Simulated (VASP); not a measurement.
# Na in VASP: single point with PBE

Aim: the single point of Na with PBE.

Everything below comes from runs of VASP 6.6.1. Logs are shortened: lines on timing, memory, paths and dates and some standing lists are left out, and cuts for length are marked.

## 1. The cell of the first run

The cell holds a sublattice, 1 atom: a = 3.047 Å, b = 3.047 Å, c = 7.778 Å, α = 90.00°, β = 90.00°, γ = 120.00°.

## 2. Single point, PBE

The input, INCAR:

```
PREC     = Accurate       # precision mode
ENCUT    = 400            # plane-wave cutoff, eV
EDIFF    = 1E-6           # SCF threshold, eV
ISMEAR   = 0              # smearing method
SIGMA    = 0.1            # smearing width, eV
LREAL    = False          # projectors in reciprocal space
LASPH    = True           # aspherical terms in the spheres
NELM     = 120            # most SCF steps
ALGO     = Normal         # electronic algorithm
ISIF     = 2              # what is computed and relaxed
LWAVE    = False          # write WAVECAR
LCHARG   = True           # write CHGCAR
GGA      = PE             # functional
LELF     = True           # ELF
LVHAR    = True         
NBANDS   = 10             # bands
GGA_COMPAT= False
```

The input, KPOINTS:

```
regular mesh
0
Gamma
  9 9 4
```

The input, POSCAR:

```
Na
1.0
    3.0470000000      0.0000000000      0.0000000000
   -1.5235000000      2.6387794053      0.0000000000
    0.0000000000      0.0000000000      7.7780000000
Na
1
Direct
    0.0000000000      0.0000000000      0.5000000000
```

Potentials or basis: VASP PAW PBE potentials, release 64 (Na_pv).

Command:

```console
$ cat potpaw_PBE.64/Na_pv/POTCAR > POTCAR
$ mpirun -np 1 vasp_std > vasp.out
```

OUTCAR:

```text
PREC = Accurate
   ENCUT = 400
   EDIFF = 1E-6
   ISMEAR = 0
   LREAL = False
   LASPH = True
   NELM = 120
   ISIF = 2
   GGA = PE

 ion  position               nearest neighbor table
   1  0.000  0.000  0.500-

  LATTYP: Found a hexagonal cell.
 ALAT       =     3.0470000000
 C/A-ratio  =     2.5526747621

  Lattice vectors:

 A1 = (   3.0470000000,   0.0000000000,   0.0000000000)
 A2 = (  -1.5235000000,   2.6387794053,   0.0000000000)
 A3 = (   0.0000000000,   0.0000000000,   7.7780000000)

Analysis of symmetry for initial positions (statically):
=====================================================================
 Subroutine PRICEL returns:
 Original cell was already a primitive cell.

 Routine SETGRP: Setting up the symmetry group for a
 hexagonal supercell.

 Subroutine GETGRP returns: Found 24 space group operations
 (whereof 24 operations were pure point group operations)
 out of a pool of 24 trial point group operations.

The static configuration has the point symmetry D_6h.

Analysis of symmetry for dynamics (positions and initial velocities):
=====================================================================
 Subroutine PRICEL returns:
 Original cell was already a primitive cell.

 Routine SETGRP: Setting up the symmetry group for a
 hexagonal supercell.

 Subroutine GETGRP returns: Found 24 space group operations
 (whereof 24 operations were pure point group operations)
 out of a pool of 24 trial point group operations.

The dynamic configuration has the point symmetry D_6h.

 Subroutine INISYM returns: Found 24 space group operations
 (whereof 24 operations are pure point group operations),
 and found     1 'primitive' translations

----------------------------------------------------------------------------------------

                                     Primitive cell

  volume of cell :      62.5379

  direct lattice vectors                    reciprocal lattice vectors
     3.047000000  0.000000000  0.000000000     0.328191664  0.189481546  0.000000000
    -1.523500000  2.638779405  0.000000000     0.000000000  0.378963091  0.000000000
     0.000000000  0.000000000  7.778000000     0.000000000  0.000000000  0.128567755

  length of vectors
     3.047000000  3.047000000  7.778000000     0.378963091  0.378963091  0.128567755

  position of ions in fractional coordinates (direct lattice)
     0.000000000  0.000000000  0.500000000

  ion indices of the primitive-cell ions
   primitive index   ion index
                 1           1

----------------------------------------------------------------------------------------

 KPOINTS: regular mesh

Automatic generation of k-mesh.
 Grid dimensions read from file:
 generate k-points for:    9    9    4

 Generating k-lattice:

  Cartesian coordinates                     Fractional coordinates (reciprocal lattice)
     0.036465740  0.021053505  0.000000000     0.111111111  0.000000000  0.000000000
     0.000000000  0.042107010  0.000000000     0.000000000  0.111111111  0.000000000
     0.000000000  0.000000000  0.032141939     0.000000000  0.000000000  0.250000000

  Length of vectors
     0.042107010  0.042107010  0.032141939

  Shift w.r.t. Gamma in fractional coordinates (k-lattice)
     0.000000000  0.000000000  0.000000000

 Subroutine IBZKPT returns following result:
 ===========================================

 Found     36 irreducible k-points:

 Following reciprocal coordinates:
            Coordinates               Weight
  0.000000  0.000000  0.000000      1.000000
  0.111111 -0.000000  0.000000      6.000000
  0.222222 -0.000000  0.000000      6.000000
  0.333333 -0.000000  0.000000      6.000000
  0.444444 -0.000000  0.000000      6.000000
  0.111111  0.111111  0.000000      6.000000
[... 16 lines left out ...]
  0.333333  0.222222  0.250000     24.000000
  0.333333  0.333333  0.250000      4.000000
 [... further k-points ...]
   k-points           NKPTS =     36   k-points in BZ     NKDIM =     36   number of bands    NBANDS=     10
   number of dos      NEDOS =    301   number of ions     NIONS =      1
   total plane-waves  NPLWV =  21600
   dimension x,y,z NGX =    20 NGY =   20 NGZ =   54
   dimension x,y,z NGXF=    40 NGYF=   40 NGZF=  108
   ions per type =               1
   NGX,Y,Z   is equivalent  to a cutoff of  10.91, 10.91, 11.54 a.u.
   NGXF,Y,Z  is equivalent  to a cutoff of  21.82, 21.82, 23.08 a.u.
 SYSTEM =  unknown system
   PREC   = accura    normal or accurate (medium, high low for compatibility)
   ISTART =      0    job   : 0-new  1-cont  2-samecut
   ICHARG =      2    charge: 1-file 2-atom 10-const
   ISPIN  =      1    spin polarized calculation?
   LNONCOLLINEAR =      F non collinear calculations
   LSORBIT =      F    spin-orbit coupling
   LASPH  =      T    aspherical Exc in radial PAW
   ENCUT  =  400.0 eV  29.40 Ry    5.42 a.u.   4.97  4.97 12.68*2*pi/ulx,y,z
   NELM   =    120;   NELMIN=  2; NELMDL= -5     # of ELM steps
   EDIFF  = 0.1E-05   stopping-criterion for ELM
   LREAL  =      F    real-space projection
   EDIFFG = 0.1E-04   stopping-criterion for IOM
   NSW    =      0    number of steps for IOM
   IBRION =     -1    ionic relax: 0-MD 1-quasi-New 2-CG
   NFREE  =      0    steps in history (QN), initial steepest desc. (CG)
   ISIF   =      2    stress and relaxation
   ISYM   =      2    0-nonsym 1-usesym 2-fastsym
   POTIM  = 0.5000    time-step for ionic-motion
   TEBEG  =    0.0;   TEEND  =   0.0 temperature during run
   PSTRESS=    0.0 pullay stress
   NELECT =       7.0000    total number of electrons
   NUPDOWN=      -1.0000    fix difference up-down
   EMIN   =  10.00;   EMAX   =-10.00  energy-range for DOS
   EFERMI =   0.00;   METHOD = LEGACY
   ISMEAR =     0;   SIGMA  =   0.10  broadening in eV -4-tet -1-fermi 0-gaus
   EFERMI_NEDOS =   21; number of points for ismear=-14 and -15
   IALGO  =     38    algorithm
   IMIX   =      4    mixing-type and parameters
     AMIX     =   0.40;   BMIX     =  1.00
     AMIX_MAG =   1.60;   BMIX_MAG =  1.00
  volume/ion in A,a.u.               =      62.54       422.03
  Fermi-wavevector in a.u.,A,eV,Ry     =   0.788969  1.490934  8.469237  0.622471
  Thomas-Fermi vector in A             =   1.894016
   LORBIT       =      0    0 simple, 1 ext, 2 COOP (PROOUT), +10 PAW based schemes
   GGA     = PE    functional components
   LHFCALC =     F    Hartree Fock is set to
   AEXX    =    0.0000 exact exchange contribution
   IVDW    =     0    specifies the selected vdW correction
   LEPSILON=     F    determine dielectric tensor
   LRPA    =     F    only Hartree local field effects (RPA)
 non-spin polarized calculation
 Gauss-broadening in eV      SIGMA  =   0.10
  energy-cutoff  :      400.00
  volume of cell :       62.54
 maximum number of plane-waves:      1167
 NGX is ok and might be reduce to    20
   NGX =  9   NGY =  9   NGZ = 25

 number of electron       7.0000000 magnetization

 Free energy of the ion-electron system (eV)
  ---------------------------------------------------
  ext. energy  EPLUGINS =         0.00000000
  ---------------------------------------------------
  free energy    TOTEN  =        -0.79875820 eV

  energy without entropy =       -0.79470301  energy(sigma->0) =       -0.79673060

 E-fermi :  -0.6376     XC(G=0):  -4.5144

 val. band max:       -0.7205948157   @ k =   0.1111  -0.0000   0.5000
 cond. band min:      -0.6056550822   @ k =   0.2222   0.2222   0.0000
 fundamental gap:      0.1149397335
 Fermi energy:        -0.6376143713

 k-point     1 :       0.0000    0.0000    0.0000
  band No.  band energies     occupation
      1     -26.1733      2.00000
      2     -26.0884      2.00000
      3     -26.0884      2.00000
      4      -3.8052      2.00000
      5      -0.4608      0.01240
      6       1.1986      0.00000
      7       7.2681      0.00000
      8       7.5231      0.00000
      9      14.4234      0.00000
     10      14.4234      0.00000

 k-point     2 :       0.1111   -0.0000    0.0000
  band No.  band energies     occupation
      1     -26.1696      2.00000
      2     -26.1115      2.00000
      3     -26.0935      2.00000
      4      -3.5254      2.00000
      5      -0.2113      0.00000
      6       1.4659      0.00000
      7       7.5135      0.00000
      8       7.7643      0.00000
      9      11.6552      0.00000
     10      13.9215      0.00000

 k-point     3 :       0.2222   -0.0000    0.0000
  band No.  band energies     occupation
      1     -26.1692      2.00000
      2     -26.1605      2.00000
      3     -26.1063      2.00000
      4      -2.7007      2.00000
      5       0.5382      0.00000
      6       2.2617      0.00000
      7       7.9915      0.00000
      8       8.4793      0.00000
      9       8.6846      0.00000
     10      12.0359      0.00000

 k-point     4 :       0.3333   -0.0000    0.0000
  band No.  band energies     occupation
      1     -26.2339      2.00000
      2     -26.1501      2.00000
      3     -26.1207      2.00000
      4      -1.3731      2.00000
      5       1.7892      0.00000
      6       3.5467      0.00000
      7       5.4425      0.00000
      8       8.5716      0.00000
      9       9.4431      0.00000
     10       9.8557      0.00000
[... 222 lines left out ...]
 k-point    22 :       0.2222    0.2222    0.2500
  band No.  band energies     occupation
      1     -26.2367      2.00000
      2     -26.1528      2.00000
      3     -26.1455      2.00000
      4      -0.5832      0.44145
      5       2.2810      0.00000
      6       4.9375      0.00000
      7       5.2862      0.00000
      8       7.3828      0.00000
      9       8.6742      0.00000
     10       9.1274      0.00000

 k-point    23 :       0.3333    0.2222    0.2500
  band No.  band energies     occupation
      1     -26.2507      2.00000
      2     -26.1780      2.00000
      3     -26.1403      2.00000
      4       1.0804      0.00000
      5       3.3535      0.00000
      6       4.0510      0.00000
      7       5.9880      0.00000
      8       6.4199      0.00000
      9       7.2955      0.00000
     10       8.6860      0.00000

 k-point    24 :       0.3333    0.3333    0.2500
  band No.  band energies     occupation
      1     -26.2213      2.00000
      2     -26.2213      2.00000
      3     -26.1386      2.00000
      4       2.5363      0.00000
      5       2.5363      0.00000
      6       5.0171      0.00000
      7       5.9382      0.00000
      8       5.9382      0.00000
      9       6.5175      0.00000
     10       8.8177      0.00000

 [... further k-points ...]

------------------------ aborting loop because EDIFF is reached ----------------------------------------

  FORCE on cell =-STRESS in cart. coord.  units (eV):
  Direction    XX          YY          ZZ          XY          YZ          ZX
  --------------------------------------------------------------------------------------
  -------------------------------------------------------------------------------------
  Total        1.3849469      1.3849469     -0.0976555      0.0000000      0.0000000      0.0000000
  in kB       35.4813575     35.4813575     -2.5018659      0.0000000      0.0000000      0.0000000
  external PRESSURE =      22.8202830 kB  Pullay stress =       0.0000000 kB

 VOLUME and BASIS-vectors are now :
 -----------------------------------------------------------------------------
  energy-cutoff  :      400.00
  volume of cell :       62.54
      direct lattice vectors                 reciprocal lattice vectors
     3.047000000  0.000000000  0.000000000     0.328191664  0.189481546  0.000000000
    -1.523500000  2.638779405  0.000000000     0.000000000  0.378963091  0.000000000
     0.000000000  0.000000000  7.778000000     0.000000000  0.000000000  0.128567755

 POSITION                                       TOTAL-FORCE (eV/Angst)
 -----------------------------------------------------------------------------------
      0.00000      0.00000      3.88900         0.000000      0.000000      0.000000
 -----------------------------------------------------------------------------------
    total drift:                               -0.000000      0.000000      0.000000

  FREE ENERGIE OF THE ION-ELECTRON SYSTEM (eV)
  ---------------------------------------------------
  free  energy   TOTEN  =        -0.7987581990 eV

  energy  without entropy=       -0.7947030104  energy(sigma->0) =       -0.79673060
```

Wall time 17 s (1 thread of Intel Xeon Platinum 8375C at 2.90GHz (Ice Lake), shared host); peak memory 0.14 GiB.

Results:

```
Free energy : -0.7988 eV
Pressure    : 2.3 GPa
```

Levels at points of the mesh, in eV from the Fermi level:
```tsv
k point	band 1	band 2	band 3	band 4	band 5	band 6	band 7
(0.00, 0.00, 0.00)	-25.54	-25.45	-25.45	-3.17	0.18	1.84	7.91
(0.00, 0.00, 0.50)	-25.54	-25.45	-25.45	-3.12	-0.34	3.97	4.04
```
